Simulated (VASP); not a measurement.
# Nb (I4/mmm) in VASP: notebook

Runs on Nb. Level: r2SCAN. Tasks: single point.

All numbers are computed with VASP 6.6.1; they aren't measurements. Logs are shortened: lines on timing, memory, paths and dates and some standing lists are left out, and cuts for length are marked.

### 1 The cell of the first run

It takes space group I4/mmm (No. 139, tetragonal). The conventional cell has a = 3.158 Å, b = 3.158 Å, c = 3.796 Å, α = 90.00°, β = 90.00°, γ = 90.00°. Within 3.9 Å of Nb (site symmetry 4/mmm) lie 14 Nb at 2.93 to 3.80 Å.

### 2 Single point, r2SCAN

POSCAR

```
Nb
1.0
    0.0000000000      2.2327361110      1.8978256944
    2.2327361110      0.0000000000      1.8978256944
    2.2327361110      2.2327361110      0.0000000000
Nb
1
Direct
    0.0000000000      0.0000000000      0.0000000000
```

INCAR.step1

```
SYSTEM = Nb
ALGO = Normal ; EDIFF = 1E-4
ENCUT = 520 ; GGA = PE
ISMEAR = 0 ; LASPH = .TRUE.
LCHARG = .FALSE. ; LREAL = .FALSE.
LWAVE = .TRUE. ; NBANDS = 12
NELM = 100 ; PREC = Accurate
SIGMA = 0.15
```

INCAR.step2

```
SYSTEM = Nb
ALGO = Normal ; EDIFF = 1E-7
ENCUT = 520 ; ISIF = 2
ISMEAR = 0 ; ISTART = 1
LASPH = .TRUE. ; LCHARG = .TRUE.
LELF = .TRUE. ; LMIXTAU = .TRUE.
LREAL = .FALSE. ; LVHAR = .TRUE.
LWAVE = .FALSE. ; METAGGA = R2SCAN
NBANDS = 12 ; NELM = 100
PREC = Accurate ; SIGMA = 0.15
```

KPOINTS

```
k-points
0
G
  22 22 22
  0 0 0
```

Potentials or basis: VASP PAW PBE potentials, release 64 (Nb_sv).

Started as:

```bash
cat potpaw_PBE.64/Nb_sv/POTCAR > POTCAR
cp INCAR.step1 INCAR
mpirun -np 1 vasp_std > vasp.out
cp INCAR.step2 INCAR
mpirun -np 1 vasp_std > vasp.out
```

OUTCAR:

```text
SYSTEM = Nb
   EDIFF = 1E-7
   ENCUT = 520
   ISIF = 2
   ISMEAR = 0
   ISTART = 1
   LASPH = .TRUE.
   LREAL = .FALSE.
   METAGGA = R2SCAN
   NELM = 100
   PREC = Accurate

 ion  position               nearest neighbor table
   1  0.000  0.000  0.000-

  LATTYP: Found a body centered tetragonal cell.
 ALAT       =     3.1575656894
 C/A-ratio  =     1.2020815280

  Lattice vectors:

 A1 = (   0.0000000000,  -2.2327361110,  -1.8978256944)
 A2 = (   0.0000000000,   2.2327361110,  -1.8978256944)
 A3 = (   2.2327361110,   0.0000000000,   1.8978256944)

Analysis of symmetry for initial positions (statically):
=====================================================================
 Subroutine PRICEL returns:
 Original cell was already a primitive cell.

 Routine SETGRP: Setting up the symmetry group for a
 body centered tetragonal supercell.

 Subroutine GETGRP returns: Found 16 space group operations
 (whereof 16 operations were pure point group operations)
 out of a pool of 16 trial point group operations.

The static configuration has the point symmetry D_4h.

Analysis of symmetry for dynamics (positions and initial velocities):
=====================================================================
 Subroutine PRICEL returns:
 Original cell was already a primitive cell.

 Routine SETGRP: Setting up the symmetry group for a
 body centered tetragonal supercell.

 Subroutine GETGRP returns: Found 16 space group operations
 (whereof 16 operations were pure point group operations)
 out of a pool of 16 trial point group operations.

The dynamic configuration has the point symmetry D_4h.

 Subroutine INISYM returns: Found 16 space group operations
 (whereof 16 operations are pure point group operations),
 and found     1 'primitive' translations

----------------------------------------------------------------------------------------

                                     Primitive cell

  volume of cell :      18.9217

  direct lattice vectors                    reciprocal lattice vectors
     0.000000000  2.232736111  1.897825694    -0.223940482  0.223940482  0.263459390
     2.232736111  0.000000000  1.897825694     0.223940482 -0.223940482  0.263459390
     2.232736111  2.232736111  0.000000000     0.223940482  0.223940482 -0.263459390

  length of vectors
     2.930333242  2.930333242  3.157565689     0.411958164  0.411958164  0.411958164

  position of ions in fractional coordinates (direct lattice)
     0.000000000  0.000000000  0.000000000

  ion indices of the primitive-cell ions
   primitive index   ion index
                 1           1

----------------------------------------------------------------------------------------

 KPOINTS: k-points

Automatic generation of k-mesh.
 Grid dimensions read from file:
 generate k-points for:   22   22   22

 Generating k-lattice:

  Cartesian coordinates                     Fractional coordinates (reciprocal lattice)
    -0.010179113  0.010179113  0.011975427     0.045454545 -0.000000000  0.000000000
     0.010179113 -0.010179113  0.011975427    -0.000000000  0.045454545  0.000000000
     0.010179113  0.010179113 -0.011975427     0.000000000  0.000000000  0.045454545

  Length of vectors
     0.018725371  0.018725371  0.018725371

  Shift w.r.t. Gamma in fractional coordinates (k-lattice)
     0.000000000  0.000000000  0.000000000

 Subroutine IBZKPT returns following result:
 ===========================================

 Found    834 irreducible k-points:

 Following reciprocal coordinates:
            Coordinates               Weight
  0.000000  0.000000  0.000000      1.000000
  0.045455  0.000000  0.000000      8.000000
  0.090909  0.000000  0.000000      8.000000
  0.136364  0.000000  0.000000      8.000000
  0.181818 -0.000000  0.000000      8.000000
  0.227273  0.000000  0.000000      8.000000
[... 16 lines left out ...]
  0.500000  0.045455  0.000000      8.000000
 -0.454545  0.045455  0.000000      8.000000
 [... further k-points ...]
   k-points           NKPTS =    834   k-points in BZ     NKDIM =    834   number of bands    NBANDS=     12
   number of dos      NEDOS =    301   number of ions     NIONS =      1
   total plane-waves  NPLWV =  13824
   dimension x,y,z NGX =    24 NGY =   24 NGZ =   24
   dimension x,y,z NGXF=    48 NGYF=   48 NGZF=   48
   ions per type =               1
   NGX,Y,Z   is equivalent  to a cutoff of  13.62, 13.62, 12.64 a.u.
   NGXF,Y,Z  is equivalent  to a cutoff of  27.23, 27.23, 25.27 a.u.
 SYSTEM =  Nb
   PREC   = accura    normal or accurate (medium, high low for compatibility)
   ISTART =      1    job   : 0-new  1-cont  2-samecut
   ICHARG =      0    charge: 1-file 2-atom 10-const
   ISPIN  =      1    spin polarized calculation?
   LNONCOLLINEAR =      F non collinear calculations
   LSORBIT =      F    spin-orbit coupling
   LASPH  =      T    aspherical Exc in radial PAW
   ENCUT  =  520.0 eV  38.22 Ry    6.18 a.u.   5.45  5.45  5.87*2*pi/ulx,y,z
   NELM   =    100;   NELMIN=  2; NELMDL=  0     # of ELM steps
   EDIFF  = 0.1E-06   stopping-criterion for ELM
   LREAL  =      F    real-space projection
   EDIFFG = 0.1E-05   stopping-criterion for IOM
   NSW    =      0    number of steps for IOM
   IBRION =     -1    ionic relax: 0-MD 1-quasi-New 2-CG
   NFREE  =      0    steps in history (QN), initial steepest desc. (CG)
   ISIF   =      2    stress and relaxation
   ISYM   =      2    0-nonsym 1-usesym 2-fastsym
   POTIM  = 0.5000    time-step for ionic-motion
   TEBEG  =    0.0;   TEEND  =   0.0 temperature during run
   PSTRESS=    0.0 pullay stress
   NELECT =      13.0000    total number of electrons
   NUPDOWN=      -1.0000    fix difference up-down
   EMIN   =  10.00;   EMAX   =-10.00  energy-range for DOS
   EFERMI =   0.00;   METHOD = LEGACY
   ISMEAR =     0;   SIGMA  =   0.15  broadening in eV -4-tet -1-fermi 0-gaus
   EFERMI_NEDOS =   21; number of points for ismear=-14 and -15
   IALGO  =     38    algorithm
   IMIX   =      4    mixing-type and parameters
     AMIX     =   0.40;   BMIX     =  1.00
     AMIX_MAG =   1.60;   BMIX_MAG =  1.00
  volume/ion in A,a.u.               =      18.92       127.69
  Fermi-wavevector in a.u.,A,eV,Ry     =   1.444560  2.729823 28.392005  2.086754
  Thomas-Fermi vector in A             =   2.562841
   LORBIT       =      0    0 simple, 1 ext, 2 COOP (PROOUT), +10 PAW based schemes
   METAGGA = R2SCAN    functional components
   LHFCALC =     F    Hartree Fock is set to
   AEXX    =    0.0000 exact exchange contribution
   IVDW    =     0    specifies the selected vdW correction
   LEPSILON=     F    determine dielectric tensor
   LRPA    =     F    only Hartree local field effects (RPA)
 non-spin polarized calculation
 Gauss-broadening in eV      SIGMA  =   0.15
  energy-cutoff  :      520.00
  volume of cell :       18.92
 maximum number of plane-waves:       531
 NGX is ok and might be reduce to    24

 number of electron      13.0000001 magnetization

 Free energy of the ion-electron system (eV)
  ---------------------------------------------------
  ext. energy  EPLUGINS =         0.00000000
  ---------------------------------------------------
  free energy    TOTEN  =       -24.69246731 eV

  energy without entropy =      -24.67631275  energy(sigma->0) =      -24.68439003

 E-fermi :  10.6319     XC(G=0): -13.3371

 val. band max:       10.6271222487   @ k =  -0.2273   0.4091   0.3182
 cond. band min:      10.6327527520   @ k =  -0.3636   0.4091   0.1818
 fundamental gap:      0.0056305034
 Fermi energy:        10.6319443891

 k-point     1 :       0.0000    0.0000    0.0000
  band No.  band energies     occupation
      1     -45.7664      2.00000
      2     -20.4125      2.00000
      3     -20.4125      2.00000
      4     -20.4079      2.00000
      5       4.2662      2.00000
      6      10.6040      1.20754
      7      10.6040      1.20753
      8      12.3983      0.00000
      9      12.4103      0.00000
     10      14.5717      0.00000
     11      23.5393      0.00000
     12      26.6269      0.00000

 k-point     2 :       0.0455    0.0000    0.0000
  band No.  band energies     occupation
      1     -45.7622      2.00000
      2     -20.4379      2.00000
      3     -20.4185      2.00000
      4     -20.4105      2.00000
      5       4.3478      2.00000
      6      10.5920      1.29331
      7      10.6356      0.97257
      8      12.3698      0.00000
      9      12.4007      0.00000
     10      14.5264      0.00000
     11      23.7013      0.00000
     12      26.6239      0.00000

 k-point     3 :       0.0909    0.0000    0.0000
  band No.  band energies     occupation
      1     -45.7499      2.00000
      2     -20.5165      2.00000
      3     -20.4360      2.00000
      4     -20.4128      2.00000
      5       4.5859      2.00000
      6      10.5438      1.59394
      7      10.7092      0.46623
      8      12.3117      0.00000
      9      12.3987      0.00000
     10      14.4076      0.00000
     11      24.1460      0.00000
     12      26.5368      0.00000
[... 286 lines left out ...]
 k-point    23 :       0.5000    0.0455    0.0000
  band No.  band energies     occupation
      1     -45.5527      2.00000
      2     -21.6545      2.00000
      3     -20.7086      2.00000
      4     -20.4657      2.00000
      5       6.8832      2.00000
      6       9.8828      2.00000
      7      11.6803      0.00000
      8      12.3516      0.00000
      9      15.2872      0.00000
     10      16.2828      0.00000
     11      21.8901      0.00000
     12      22.9862      0.00000

 k-point    24 :      -0.4545    0.0455    0.0000
  band No.  band energies     occupation
      1     -45.5557      2.00000
      2     -21.6380      2.00000
      3     -20.7015      2.00000
      4     -20.4700      2.00000
      5       6.8921      2.00000
      6       9.8959      2.00000
      7      11.5345      0.00000
      8      12.4192      0.00000
      9      15.3119      0.00000
     10      16.0843      0.00000
     11      22.0003      0.00000
     12      23.0395      0.00000

 [... further k-points ...]
[... 5 lines left out ...]
  --------------------------------------------------------------------------------------
  -------------------------------------------------------------------------------------
  Total        0.0282209      0.0282209     -2.0014468      0.0000000     -0.0000000      0.0000000
  in kB        2.3895746      2.3895746   -169.4702674      0.0000000     -0.0000000      0.0000000
  external PRESSURE =     -54.8970394 kB  Pullay stress =       0.0000000 kB

 VOLUME and BASIS-vectors are now :
 -----------------------------------------------------------------------------
  energy-cutoff  :      520.00
  volume of cell :       18.92
      direct lattice vectors                 reciprocal lattice vectors
     0.000000000  2.232736111  1.897825694    -0.223940482  0.223940482  0.263459390
     2.232736111  0.000000000  1.897825694     0.223940482 -0.223940482  0.263459390
     2.232736111  2.232736111  0.000000000     0.223940482  0.223940482 -0.263459390

 POSITION                                       TOTAL-FORCE (eV/Angst)
 -----------------------------------------------------------------------------------
      0.00000      0.00000      0.00000         0.000000     -0.000000      0.000000
 -----------------------------------------------------------------------------------
    total drift:                                0.000000      0.000000      0.000000

  FREE ENERGIE OF THE ION-ELECTRON SYSTEM (eV)
  ---------------------------------------------------
  free  energy   TOTEN  =       -24.6924673133 eV

  energy  without entropy=      -24.6763127536  energy(sigma->0) =      -24.68439003
```

It took 8.1 min on 1 thread of Intel Xeon 6975P-C (Granite Rapids), shared host; peak memory 0.3 GiB.

Results:

```yaml
Free_energy: -24.6925 eV
Pressure: -5.5 GPa
Band_gap_on_the_k_mesh: zero (an odd number of electrons rules out a gap without spin polarisation)
```

Caveat: the stress differs along the axes, from -17 to 0 GPa; the PAW data sets were made with another functional, which shifts forces and pressure a little.

### 3 Single point, r2SCAN

POSCAR

```
Nb
1.0
    0.0000000000      1.9902912011      2.3883494413
    1.9902912011      0.0000000000      2.3883494413
    1.9902912011      1.9902912011      0.0000000000
Nb
1
Direct
    0.0000000000      0.0000000000      0.0000000000
```

INCAR.step1

```
PREC = Accurate
ENCUT = 520
ISMEAR = 0
SIGMA = 0.15
LREAL = False
LASPH = True
NELM = 100
NBANDS = 12
GGA = PE
ALGO = Normal
EDIFF = 1E-4
LWAVE = True
LCHARG = False
```

INCAR.step2

```
PREC = Accurate
ENCUT = 520
EDIFF = 1E-7
ISMEAR = 0
SIGMA = 0.15
LREAL = False
LASPH = True
NELM = 100
ALGO = Normal
ISIF = 2
LWAVE = False
LCHARG = False
METAGGA = R2SCAN
LMIXTAU = True
NBANDS = 12
ISTART = 1
```

KPOINTS

```
Automatic mesh
0
Gamma
  22 22 22
```

Potentials or basis: VASP PAW PBE potentials, release 64 (Nb_sv).

Started as:

```bash
cat potpaw_PBE.64/Nb_sv/POTCAR > POTCAR
cp INCAR.step1 INCAR
mpirun -np 1 vasp_std > vasp.out
cp INCAR.step2 INCAR
mpirun -np 1 vasp_std > vasp.out
```

Run time: 7.3 min. Hardware: 1 thread of Intel Xeon 6975P-C (Granite Rapids), shared host; peak memory 0.3 GiB.

The run converged. Its results:

| Item | Value |
| --- | --- |
| Free energy | -24.6829 eV |
| Pressure | -5.0 GPa |
| Band gap on the k mesh | zero (an odd number of electrons rules out a gap without spin polarisation) |

Stress tensor (GPa, compression positive):
```
-8.16  0.00  0.00
 0.00 -8.16  0.00
 0.00  0.00  1.44
```

Levels at points of the mesh, in eV from the Fermi level:
```tsv
k point	band 4	band 5	band 6	band 7	band 8	band 9
(0.00, 0.00, 0.00)	-30.99	-6.39	-1.13	1.20	1.38	1.38
(0.50, 0.00, 0.00)	-31.01	-3.83	-0.85	1.45	1.51	4.66
(0.50, 0.50, 0.00)	-31.22	-3.98	-3.17	1.68	5.46	5.46
(0.50, 0.00, 0.50)	-31.44	-4.03	-3.12	4.21	4.53	4.99
```

Caveat: the stress differs along the axes, from -8 to 1 GPa; the PAW data sets were made with another functional, which shifts forces and pressure a little.
